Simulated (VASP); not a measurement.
Here is a VASP 6.6.1 calculation.

INCAR

```
SYSTEM = SmTa3Cl2
PREC = Accurate
ENCUT = 500
EDIFF = 1E-6
ISMEAR = 0
SIGMA = 0.2
LREAL = .FALSE.
LASPH = .TRUE.
NELM = 200
ALGO = Normal
ISIF = 2
LWAVE = .FALSE.
LCHARG = .FALSE.
GGA = PE
NBANDS = 38
GGA_COMPAT = .FALSE.
LMAXMIX = 6
```

File KPOINTS:

```
regular mesh
0
G
  3 3 4
  0 0 0
```

File POSCAR:

```
SmTa3Cl2
1.0
    8.0244571165      0.0000000000      0.0000000000
   -4.0122285582      6.9493837144      0.0000000000
    0.0000000000      0.0000000000      2.9266335875
Sm Ta Cl
1 3 2
Direct
    0.0000000000      0.0000000000      0.0000000000
    0.5000000000      0.0000000000      0.0000000000
    0.0000000000      0.5000000000      0.0000000000
    0.5000000000      0.5000000000      0.0000000000
    0.3333333333      0.6666666667      0.0000000000
    0.6666666667      0.3333333333      0.0000000000
```

Potentials or basis: VASP PAW PBE potentials, release 64 (Sm_3, Ta_pv, Cl), 4f in core.

Command:

```bash
$ cat potpaw_PBE.64/Sm_3/POTCAR potpaw_PBE.64/Ta_pv/POTCAR potpaw_PBE.64/Cl/POTCAR > POTCAR
$ mpirun -np 1 vasp_std > vasp.out
```

Problem. Predict the pressure.

Solution. 0.3 GPa.

Problem. What does it give for the band gap on the k mesh?

Solution. Zero (bands 29 and 30 overlap by 0.61 eV).

Stress tensor (GPa, compression positive):
```
0.46 0.00 0.00
0.00 0.46 0.00
0.00 0.00 0.12
```

Caveat: the k points lie up to 0.54 Å⁻¹ apart, too coarse for converged energies and pressures of a metal; spin-orbit coupling is left out, which moves the levels of the heavy elements; the 4f electrons are frozen in the core, so they carry no moment and show no levels; the run has no spin polarisation. Spin polarisation is off, so any magnetic state and its effect on volume and gap are missing.

Timing: the PBE single point behind this (6 atoms in its input) needed 47 s of wall time on one MPI rank of Intel Xeon Platinum 8259CL (Skylake/Cascade Lake). The host was shared, so the time is rough.
